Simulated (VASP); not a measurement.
# Sb in VASP: single point with PBEsol+D4

Aim: the single point of Sb with PBEsol+D4.

All numbers are computed with VASP 6.6.1; they aren't measurements. Logs are shortened: lines on timing, memory, paths and dates and some standing lists are left out, and cuts for length are marked.

## 1. The cell of the first run

The cell holds a sheet with vacuum, 2 atoms: a = 4.014 Å, b = 4.014 Å, c = 27.100 Å, α = 90.00°, β = 90.00°, γ = 120.00°.

## 2. Single point, PBEsol+D4

The input, INCAR:

```
SYSTEM = Sb
  PREC = Accurate
  ENCUT = 400
  EDIFF = 1E-6
  ISMEAR = 0
  SIGMA = 0.03
  LREAL = .False.
  LASPH = .True.
  NELM = 120
  ALGO = Normal
  ISIF = 2
  LWAVE = .False.
  LCHARG = .False.
  LDIPOL = .True.
  IDIPOL = 3
  DIPOL = 0.5 0.5 0.289
  GGA = PS
  IVDW = 13
  NBANDS = 12
  GGA_COMPAT = .False.
  NELMDL = -8
```

The input, KPOINTS:

```
Automatic mesh
0
Gamma
  12 12 1
  0 0 0
```

The input, POSCAR:

```
Sb
1.0
    4.0135996284      0.0000000000      0.0000000000
   -2.0067998142      3.4758792389      0.0000000000
    0.0000000000      0.0000000000     27.1000000030
Sb
2
Direct
    0.3333333333      0.6666666667      0.2584154015
    0.6666666667      0.3333333333      0.3190753733
```

Potentials or basis: VASP PAW PBE potentials, release 64 (Sb).

The run is started by

```bash
$ cat potpaw_PBE.64/Sb/POTCAR > POTCAR
$ mpirun -np 1 vasp_std > vasp.out
```

OUTCAR:

```text
SYSTEM = Sb
   PREC = Accurate
   ENCUT = 400
   EDIFF = 1E-6
   ISMEAR = 0
   LREAL = .False.
   LASPH = .True.
   NELM = 120
   ISIF = 2
   GGA = PS
   IVDW = 13
   NELMDL = -8

 ion  position               nearest neighbor table
   1  0.333  0.667  0.258-   2 2.84   2 2.84   2 2.84
   2  0.667  0.333  0.319-   1 2.84   1 2.84   1 2.84

  LATTYP: Found a hexagonal cell.
 ALAT       =     4.0135996284
 C/A-ratio  =     6.7520436795

  Lattice vectors:

 A1 = (   4.0135996284,   0.0000000000,   0.0000000000)
 A2 = (  -2.0067998142,   3.4758792389,   0.0000000000)
 A3 = (   0.0000000000,   0.0000000000,  27.1000000030)

Analysis of symmetry for initial positions (statically):
=====================================================================
 Subroutine PRICEL returns:
 Original cell was already a primitive cell.

 Routine SETGRP: Setting up the symmetry group for a
 hexagonal supercell.

 Subroutine GETGRP returns: Found 12 space group operations
 (whereof  6 operations were pure point group operations)
 out of a pool of 24 trial point group operations.

The static configuration has the point symmetry C_3v.
 The point group associated with its full space group is D_3d.

Analysis of symmetry for dynamics (positions and initial velocities):
=====================================================================
 Subroutine PRICEL returns:
 Original cell was already a primitive cell.

 Routine SETGRP: Setting up the symmetry group for a
 hexagonal supercell.

 Subroutine GETGRP returns: Found 12 space group operations
 (whereof  6 operations were pure point group operations)
 out of a pool of 24 trial point group operations.

The dynamic configuration has the point symmetry C_3v.
 The point group associated with its full space group is D_3d.

 Subroutine INISYM returns: Found 12 space group operations
 (whereof  6 operations are pure point group operations),
 and found     1 'primitive' translations

----------------------------------------------------------------------------------------

                                     Primitive cell

  volume of cell :     378.0663

  direct lattice vectors                    reciprocal lattice vectors
     4.013599628  0.000000000  0.000000000     0.249152903  0.143848496  0.000000000
    -2.006799814  3.475879239  0.000000000     0.000000000  0.287696992  0.000000000
     0.000000000  0.000000000 27.100000003     0.000000000  0.000000000  0.036900369

[... 93 lines left out ...]
   EFERMI_NEDOS =   21; number of points for ismear=-14 and -15
   IALGO  =     38    algorithm
   IMIX   =      4    mixing-type and parameters
     AMIX     =   0.40;   BMIX     =  1.00
     AMIX_MAG =   1.60;   BMIX_MAG =  1.00
  volume/ion in A,a.u.               =     189.03      1275.66
  Fermi-wavevector in a.u.,A,eV,Ry     =   0.487774  0.921760  3.237148  0.237924
  Thomas-Fermi vector in A             =   1.489235
   LORBIT       =      0    0 simple, 1 ext, 2 COOP (PROOUT), +10 PAW based schemes
   GGA     = PS    functional components
   LHFCALC =     F    Hartree Fock is set to
   AEXX    =    0.0000 exact exchange contribution
   IVDW    =    13    specifies the selected vdW correction
   LEPSILON=     F    determine dielectric tensor
   LRPA    =     F    only Hartree local field effects (RPA)
 non-spin polarized calculation
 Gauss-broadening in eV      SIGMA  =   0.03
  energy-cutoff  :      400.00
  volume of cell :      378.07
 maximum number of plane-waves:      6989
 NGX is ok and might be reduce to    28

 dipolmoment           0.000000      0.000000      0.000000 electrons x Angstroem

 number of electron      10.0000000 magnetization

 dipolmoment           0.000000      0.000000     -0.000000 electrons x Angstroem

 Free energy of the ion-electron system (eV)
  ---------------------------------------------------
  ext. energy  EPLUGINS =         0.00000000
  ---------------------------------------------------
  free energy    TOTEN  =        -8.73203332 eV

  energy without entropy =       -8.73203332  energy(sigma->0) =       -8.73203332

 E-fermi :  -2.7483     XC(G=0):  -2.0417

 val. band max:       -2.9111620632   @ k =   0.0000   0.0000   0.0000
 cond. band min:      -1.8313415836   @ k =   0.3333   0.0000   0.0000
 fundamental gap:      1.0798204796
 Fermi energy:        -2.7483303276

 k-point     1 :       0.0000    0.0000    0.0000
  band No.  band energies     occupation
      1     -14.7131      2.00000
      2      -9.4663      2.00000
      3      -3.8172      2.00000
      4      -2.9112      2.00000
      5      -2.9112      2.00000
      6      -1.2104      0.00000
      7      -0.0815      0.00000
      8      -0.0815      0.00000
      9       1.3008      0.00000
     10       1.5856      0.00000
     11       1.9765      0.00000
     12       2.2400      0.00000
[... 256 lines left out ...]
 k-point    19 :       0.3333    0.3333    0.0000
  band No.  band energies     occupation
      1     -11.6495      2.00000
      2     -11.6495      2.00000
      3      -6.8395      2.00000
      4      -4.9504      2.00000
      5      -4.9504      2.00000
      6      -1.7175      0.00000
      7       0.5966      0.00000
      8       0.5966      0.00000
      9       3.5988      0.00000
     10       4.5121      0.00000
     11       4.5121      0.00000
     12       4.8939      0.00000

------------------------ aborting loop because EDIFF is reached ----------------------------------------

 vacuum level on the upper side and lower side of the slab       (xc-potential included)        -0.006        -0.006

  DFT-D4 for vdW energy calculation

  Edisp (eV):   -0.26844

  FORCE on cell =-STRESS in cart. coord.  units (eV):
  Direction    XX          YY          ZZ          XY          YZ          ZX
  --------------------------------------------------------------------------------------
  -------------------------------------------------------------------------------------
  Total       0.08367     0.08367     0.19484     0.00000     0.00000     0.00000
  in kB       0.35457     0.35457     0.82568     0.00000     0.00000     0.00000
  external pressure =        0.51 kB  Pullay stress =        0.00 kB

 VOLUME and BASIS-vectors are now :
 -----------------------------------------------------------------------------
  energy-cutoff  :      400.00
  volume of cell :      378.07
      direct lattice vectors                 reciprocal lattice vectors
     4.013599628  0.000000000  0.000000000     0.249152903  0.143848496  0.000000000
    -2.006799814  3.475879239  0.000000000     0.000000000  0.287696992  0.000000000
     0.000000000  0.000000000 27.100000003     0.000000000  0.000000000  0.036900369

 POSITION                                       TOTAL-FORCE (eV/Angst)
 -----------------------------------------------------------------------------------
     -0.00000      2.31725      7.00306         0.000000      0.000000     -0.120308
      2.00680      1.15863      8.64694        -0.000000     -0.000000      0.120308
 -----------------------------------------------------------------------------------
    total drift:                               -0.000000      0.000000     -0.000004

  FREE ENERGIE OF THE ION-ELECTRON SYSTEM (eV)
  ---------------------------------------------------
  free  energy   TOTEN  =        -9.0004728092 eV

  energy  without entropy=       -9.0004728092  energy(sigma->0) =       -9.00047281

 vacuum level on the upper side and lower side of the slab         1.805         1.804
```

stdout:

```text
POSCAR found type information on POSCAR Sb
 POSCAR found :  1 types and       2 ions
 scaLAPACK will be used
 -----------------------------------------------------------------------------
|                                                                             |
|                                                                             |
|     You enforced a specific xc type in the INCAR file but a different       |
|     I HOPE YOU KNOW WHAT YOU ARE DOING!                                     |
|                                                                             |
 -----------------------------------------------------------------------------

 LDA part: xc-table for (Slater+PW92), standard interpolation
 POSCAR, INCAR and KPOINTS ok, starting setup
 FFT: planning ... GRIDC
 FFT: planning ... GRID_SOFT
 FFT: planning ... GRID
 WAVECAR not read
 entering main loop
```

Run time: 1.8 min. Hardware: 1 thread of Intel Xeon 8481C, shared host; peak memory 0.36 GiB.

What came out:

- Free energy: -9.0005 eV
- Largest force: 0.120 eV/Å
- Band gap on the k mesh: 1.08 eV (least direct gap 1.70 eV)
- Dispersion energy per atom: -0.134 eV

Forces in eV/Å, atoms in the order of the input:
```
Sb   0.000  0.000 -0.120
Sb   0.000  0.000  0.120
```

Levels at points of the mesh, in eV from the valence-band top:
| k point | band 1 | band 2 | band 3 | band 4 | band 5 | band 6 | band 7 | band 8 | band 9 | band 10 |
| --- | --- | --- | --- | --- | --- | --- | --- | --- | --- | --- |
| (0.00, 0.00, 0.00) | -11.80 | -6.56 | -0.91 | 0.00 | 0.00 | 1.70 | 2.83 | 2.83 | 4.21 | 4.50 |
| (0.50, 0.00, 0.00) | -9.70 | -8.03 | -3.27 | -1.74 | -1.71 | 1.49 | 2.22 | 3.55 | 4.86 | 6.84 |

Caveat: the PAW data sets were made with another functional, which shifts forces and pressure a little; spin-orbit coupling is left out, which moves the levels of the heavy elements.
